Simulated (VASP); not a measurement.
# Cd3N2 (I-4m2) in VASP: single point with PBE

Aim: the single point of Cd3N2 with PBE.

All numbers are computed with VASP 6.6.1; they aren't measurements. Logs are shortened: lines on timing, memory, paths and dates and some standing lists are left out, and cuts for length are marked.

## Step 1: The cell of the first run

Symmetry: I-4m2, No. 119, tetragonal system. Conventional cell: a = 5.308 Å, b = 5.308 Å, c = 6.803 Å, α = 90.00°, β = 90.00°, γ = 90.00°. Cd (site symmetry 2mm) has 3 N at 2.07 to 2.68 Å and 3 Cd at 2.66 to 2.68 Å within 2.7 Å. Within 3.5 Å of Cd (site symmetry -4m2) lie 4 Cd at 2.68 Å and 6 N at 3.15 to 3.40 Å. N (site symmetry -4m2) has 6 Cd at 2.68 to 3.40 Å and 4 N at 3.15 Å within 3.5 Å. N (site symmetry -4m2) has 2 Cd at 2.07 Å within 2.7 Å.

The cell was generated, and may not be a known phase.

## Step 2: Single point, PBE

Contents of INCAR:

```
SYSTEM = Cd3N2
PREC = Accurate
ENCUT = 600
EDIFF = 1E-6
ISMEAR = 0
SIGMA = 0.15
LREAL = .False.
LASPH = .True.
NELM = 120
ALGO = Normal
ISIF = 2
LWAVE = .False.
LCHARG = .False.
GGA = PE
NBANDS = 31
GGA_COMPAT = .False.
```

Contents of KPOINTS:

```
Automatic mesh
0
Gamma
  4 4 4
  0 0 0
```

Contents of POSCAR:

```
Cd3N2
1.0
   -2.6539977206      2.6539977206      3.4015043667
    2.6539977206     -2.6539977206      3.4015043667
    2.6539977206      2.6539977206     -3.4015043667
Cd N
3 2
Direct
    0.1952970827      0.1952970827      0.0000000000
    0.8047029173      0.8047029173      0.0000000000
    0.2500000000      0.7500000000      0.5000000000
    0.7500000000      0.2500000000      0.5000000000
    0.5000000000      0.5000000000      0.0000000000
```

Potentials or basis: VASP PAW PBE potentials, release 64 (Cd, N).

On the command line:

```console
$ cat potpaw_PBE.64/Cd/POTCAR potpaw_PBE.64/N/POTCAR > POTCAR
$ mpirun -np 1 vasp_std > vasp.out
```

OUTCAR:

```text
SYSTEM = Cd3N2
   PREC = Accurate
   ENCUT = 600
   EDIFF = 1E-6
   ISMEAR = 0
   LREAL = .False.
   LASPH = .True.
   NELM = 120
   ISIF = 2
   GGA = PE

 ion  position               nearest neighbor table
   1  0.195  0.195  0.000-   5 2.07   2 2.66   4 2.68   3 2.68   3 2.68   4 2.68
   2  0.805  0.805  0.000-   5 2.07   1 2.66   4 2.68   3 2.68   4 2.68   3 2.68
   3  0.250  0.750  0.500-   2 2.68   1 2.68   2 2.68   1 2.68
   4  0.750  0.250  0.500-   2 2.68   1 2.68   2 2.68   1 2.68
   5  0.500  0.500  0.000-   1 2.07   2 2.07

  LATTYP: Found a body centered tetragonal cell.
 ALAT       =     5.3079954412
 C/A-ratio  =     1.2816530852

  Lattice vectors:

 A1 = (  -2.6539977206,   2.6539977206,   3.4015043667)
 A2 = (   2.6539977206,  -2.6539977206,   3.4015043667)
 A3 = (   2.6539977206,   2.6539977206,  -3.4015043667)

Analysis of symmetry for initial positions (statically):
=====================================================================
 Subroutine PRICEL returns:
 Original cell was already a primitive cell.

 Routine SETGRP: Setting up the symmetry group for a
 body centered tetragonal supercell.

 Subroutine GETGRP returns: Found  8 space group operations
 (whereof  8 operations were pure point group operations)
 out of a pool of 16 trial point group operations.

The static configuration has the point symmetry D_2d.

Analysis of symmetry for dynamics (positions and initial velocities):
=====================================================================
 Subroutine PRICEL returns:
 Original cell was already a primitive cell.

 Routine SETGRP: Setting up the symmetry group for a
 body centered tetragonal supercell.

 Subroutine GETGRP returns: Found  8 space group operations
 (whereof  8 operations were pure point group operations)
 out of a pool of 16 trial point group operations.

The dynamic configuration has the point symmetry D_2d.

 Subroutine INISYM returns: Found  8 space group operations
 (whereof  8 operations are pure point group operations),
 and found     1 'primitive' translations

----------------------------------------------------------------------------------------

                                     Primitive cell

  volume of cell :      95.8368

  direct lattice vectors                    reciprocal lattice vectors
    -2.653997721  2.653997721  3.401504367     0.000000000  0.188395037  0.146993785
     2.653997721 -2.653997721  3.401504367     0.188395037  0.000000000  0.146993785
     2.653997721  2.653997721 -3.401504367     0.188395037  0.188395037  0.000000000

  length of vectors
     5.065337082  5.065337082  5.065337082     0.238955776  0.238955776  0.266430817

  position of ions in fractional coordinates (direct lattice)
     0.195297083  0.195297083  0.000000000
     0.804702917  0.804702917  0.000000000
     0.250000000  0.750000000  0.500000000
     0.750000000  0.250000000  0.500000000
     0.500000000  0.500000000  0.000000000

  ion indices of the primitive-cell ions
   primitive index   ion index
                 1           1
                 2           2
                 3           3
                 4           4
                 5           5

----------------------------------------------------------------------------------------

 KPOINTS: Automatic mesh

Automatic generation of k-mesh.
 Grid dimensions read from file:
 generate k-points for:    4    4    4

 Generating k-lattice:

  Cartesian coordinates                     Fractional coordinates (reciprocal lattice)
     0.000000000  0.047098759  0.036748446     0.250000000  0.000000000  0.000000000
     0.047098759  0.000000000  0.036748446     0.000000000  0.250000000  0.000000000
     0.047098759  0.047098759  0.000000000     0.000000000  0.000000000  0.250000000

  Length of vectors
     0.059738944  0.059738944  0.066607704

  Shift w.r.t. Gamma in fractional coordinates (k-lattice)
     0.000000000  0.000000000  0.000000000

 Subroutine IBZKPT returns following result:
 ===========================================

 Found     13 irreducible k-points:

 Following reciprocal coordinates:
            Coordinates               Weight
  0.000000  0.000000  0.000000      1.000000
  0.250000 -0.000000  0.000000      8.000000
  0.500000 -0.000000  0.000000      4.000000
  0.250000  0.250000  0.000000      8.000000
  0.500000  0.250000  0.000000     16.000000
 -0.250000  0.250000  0.000000      4.000000
  0.500000  0.500000  0.000000      2.000000
  0.250000  0.250000  0.250000      2.000000
 -0.250000  0.250000  0.250000      4.000000
  0.500000  0.500000  0.250000      4.000000
 -0.250000  0.500000  0.250000      8.000000
 -0.250000 -0.250000  0.250000      2.000000
  0.500000  0.500000  0.500000      1.000000
   k-points           NKPTS =     13   k-points in BZ     NKDIM =     13   number of bands    NBANDS=     31
   number of dos      NEDOS =    301   number of ions     NIONS =      5
   total plane-waves  NPLWV =  64000
   dimension x,y,z NGX =    40 NGY =   40 NGZ =   40
   dimension x,y,z NGXF=    80 NGYF=   80 NGZF=   80
   ions per type =               3   2
   NGX,Y,Z   is equivalent  to a cutoff of  13.13, 13.13, 13.13 a.u.
   NGXF,Y,Z  is equivalent  to a cutoff of  26.26, 26.26, 26.26 a.u.
 SYSTEM =  Cd3N2
   PREC   = accura    normal or accurate (medium, high low for compatibility)
   ISTART =      0    job   : 0-new  1-cont  2-samecut
   ICHARG =      2    charge: 1-file 2-atom 10-const
   ISPIN  =      1    spin polarized calculation?
   LNONCOLLINEAR =      F non collinear calculations
   LSORBIT =      F    spin-orbit coupling
   LASPH  =      T    aspherical Exc in radial PAW
   ENCUT  =  600.0 eV  44.10 Ry    6.64 a.u.  10.12 10.12 10.12*2*pi/ulx,y,z
   NELM   =    120;   NELMIN=  2; NELMDL= -5     # of ELM steps
   EDIFF  = 0.1E-05   stopping-criterion for ELM
   LREAL  =      F    real-space projection
   EDIFFG = 0.1E-04   stopping-criterion for IOM
   NSW    =      0    number of steps for IOM
   IBRION =     -1    ionic relax: 0-MD 1-quasi-New 2-CG
   NFREE  =      0    steps in history (QN), initial steepest desc. (CG)
   ISIF   =      2    stress and relaxation
   ISYM   =      2    0-nonsym 1-usesym 2-fastsym
   POTIM  = 0.5000    time-step for ionic-motion
   TEBEG  =    0.0;   TEEND  =   0.0 temperature during run
   PSTRESS=    0.0 pullay stress
   NELECT =      46.0000    total number of electrons
   NUPDOWN=      -1.0000    fix difference up-down
   EMIN   =  10.00;   EMAX   =-10.00  energy-range for DOS
   EFERMI =   0.00;   METHOD = LEGACY
   ISMEAR =     0;   SIGMA  =   0.15  broadening in eV -4-tet -1-fermi 0-gaus
   EFERMI_NEDOS =   21; number of points for ismear=-14 and -15
   IALGO  =     38    algorithm
   IMIX   =      4    mixing-type and parameters
     AMIX     =   0.40;   BMIX     =  1.00
     AMIX_MAG =   1.60;   BMIX_MAG =  1.00
  volume/ion in A,a.u.               =      19.17       129.35
  Fermi-wavevector in a.u.,A,eV,Ry     =   1.281790  2.422231 22.354162  1.642985
  Thomas-Fermi vector in A             =   2.414139
   LORBIT       =      0    0 simple, 1 ext, 2 COOP (PROOUT), +10 PAW based schemes
   GGA     = PE    functional components
   LHFCALC =     F    Hartree Fock is set to
   AEXX    =    0.0000 exact exchange contribution
   IVDW    =     0    specifies the selected vdW correction
   LEPSILON=     F    determine dielectric tensor
   LRPA    =     F    only Hartree local field effects (RPA)
 non-spin polarized calculation
 Gauss-broadening in eV      SIGMA  =   0.15
  energy-cutoff  :      600.00
  volume of cell :       95.84
 maximum number of plane-waves:      3218
   NGX = 21   NGY = 21   NGZ = 21

 number of electron      45.9999997 magnetization

 Free energy of the ion-electron system (eV)
  ---------------------------------------------------
  ext. energy  EPLUGINS =         0.00000000
  ---------------------------------------------------
  free energy    TOTEN  =       -10.30739840 eV

  energy without entropy =      -10.26319376  energy(sigma->0) =      -10.28529608

 E-fermi :   0.9787     XC(G=0): -10.1542

 val. band max:        0.9671941683   @ k =   0.5000   0.2500   0.0000
 cond. band min:       0.9991452301   @ k =   0.5000   0.5000   0.5000
 fundamental gap:      0.0319510618
 Fermi energy:         0.9786541909

 k-point     1 :       0.0000    0.0000    0.0000
  band No.  band energies     occupation
      1     -12.4453      2.00000
      2     -11.0613      2.00000
      3      -8.8575      2.00000
      4      -8.4293      2.00000
      5      -8.2921      2.00000
      6      -8.0517      2.00000
[... 23 lines left out ...]
     30       7.9012      0.00000
     31       8.0593      0.00000

 k-point     2 :       0.2500   -0.0000    0.0000
  band No.  band energies     occupation
      1     -12.3417      2.00000
      2     -11.0526      2.00000
      3      -8.7721      2.00000
      4      -8.3661      2.00000
      5      -8.2057      2.00000
      6      -7.9964      2.00000
[... 23 lines left out ...]
     30       8.1958      0.00000
     31       8.8776      0.00000

 k-point     3 :       0.5000   -0.0000    0.0000
  band No.  band energies     occupation
      1     -12.2297      2.00000
      2     -11.0478      2.00000
      3      -8.7227      2.00000
      4      -8.3096      2.00000
      5      -8.0891      2.00000
      6      -7.9493      2.00000
[... 23 lines left out ...]
     30       8.6156      0.00000
     31      10.8746      0.00000

 k-point     4 :       0.2500    0.2500    0.0000
  band No.  band energies     occupation
      1     -12.2319      2.00000
      2     -11.0483      2.00000
      3      -8.6571      2.00000
      4      -8.3968      2.00000
      5      -8.0925      2.00000
      6      -8.0522      2.00000
[... 261 lines left out ...]
     30       9.2574      0.00000
     31       9.3651      0.00000

 k-point    12 :      -0.2500   -0.2500    0.2500
  band No.  band energies     occupation
      1     -12.2704      2.00000
      2     -11.1004      2.00000
      3      -8.8672      2.00000
      4      -8.4869      2.00000
      5      -8.2593      2.00000
      6      -8.0762      2.00000
[... 23 lines left out ...]
     30       9.3830      0.00000
     31       9.3830      0.00000

 k-point    13 :       0.5000    0.5000    0.5000
  band No.  band energies     occupation
      1     -12.2775      2.00000
      2     -11.1578      2.00000
      3      -8.8592      2.00000
      4      -8.3844      2.00000
      5      -8.2256      2.00000
      6      -7.9143      2.00000
[... 23 lines left out ...]
     30      10.5995      0.00000
     31      10.5995      0.00000

------------------------ aborting loop because EDIFF is reached ----------------------------------------

  FORCE on cell =-STRESS in cart. coord.  units (eV):
  Direction    XX          YY          ZZ          XY          YZ          ZX
  --------------------------------------------------------------------------------------
  -------------------------------------------------------------------------------------
  Total        0.2930300      0.2930300      0.6637399      0.0000000     -0.0000000      0.0000000
  in kB        4.8988088      4.8988088     11.0962543      0.0000000     -0.0000000      0.0000000
  external PRESSURE =       6.9646240 kB  Pullay stress =       0.0000000 kB

 VOLUME and BASIS-vectors are now :
 -----------------------------------------------------------------------------
  energy-cutoff  :      600.00
  volume of cell :       95.84
      direct lattice vectors                 reciprocal lattice vectors
    -2.653997721  2.653997721  3.401504367     0.000000000  0.188395037  0.146993785
     2.653997721 -2.653997721  3.401504367     0.188395037  0.000000000  0.146993785
     2.653997721  2.653997721 -3.401504367     0.188395037  0.188395037  0.000000000

 POSITION                                       TOTAL-FORCE (eV/Angst)
 -----------------------------------------------------------------------------------
      0.00000      0.00000      1.32861         0.000000      0.000000     -0.095938
      0.00000      0.00000      5.47440        -0.000000     -0.000000      0.095938
      2.65400     -0.00000      1.70075        -0.000000     -0.000000     -0.000000
     -0.00000      2.65400      1.70075        -0.000000     -0.000000     -0.000000
      0.00000      0.00000      3.40150        -0.000000     -0.000000      0.000000
 -----------------------------------------------------------------------------------
    total drift:                                0.000000     -0.000000      0.000000

  FREE ENERGIE OF THE ION-ELECTRON SYSTEM (eV)
  ---------------------------------------------------
  free  energy   TOTEN  =       -10.3073984010 eV

  energy  without entropy=      -10.2631937579  energy(sigma->0) =      -10.28529608
```

It took 65 s on 1 thread of Intel Xeon 8481C, shared host; peak memory 0.25 GiB.

What came out:

```
Free energy            : -10.3074 eV
Pressure               : 0.7 GPa
Largest force          : 0.096 eV/Å
Band gap on the k mesh : zero (bands 23 and 24 overlap by 0.84 eV)
```

Forces in eV/Å, atoms in the order of the input:
```
Cd   0.000  0.000 -0.096
Cd   0.000  0.000  0.096
Cd   0.000  0.000  0.000
N    0.000  0.000  0.000
N    0.000  0.000  0.000
```

Stress tensor (GPa, compression positive):
```
0.49 0.00 0.00
0.00 0.49 0.00
0.00 0.00 1.11
```

Levels at points of the mesh, in eV from the Fermi level:
```csv
k point,band 19,band 20,band 21,band 22,band 23,band 24,band 25,band 26,band 27,band 28
"(0.00, 0.00, 0.00)",-2.28,-1.53,-1.53,-0.67,-0.67,-0.58,2.49,2.49,3.36,4.67
"(0.50, 0.00, 0.00)",-2.04,-1.71,-1.03,-0.65,-0.56,-0.17,0.48,2.29,3.31,5.16
"(0.50, 0.50, 0.00)",-3.75,-3.64,-1.47,0.12,0.27,0.28,0.88,4.09,4.48,5.29
"(0.50, 0.50, 0.50)",-2.84,-2.84,-2.70,0.02,0.02,0.47,0.84,2.84,2.84,5.38
```

Caveat: the k points lie up to 0.38 Å⁻¹ apart, too coarse for converged energies and pressures of a metal.

The gap in the log of VASP goes by the Fermi energy; the results here count the filled bands.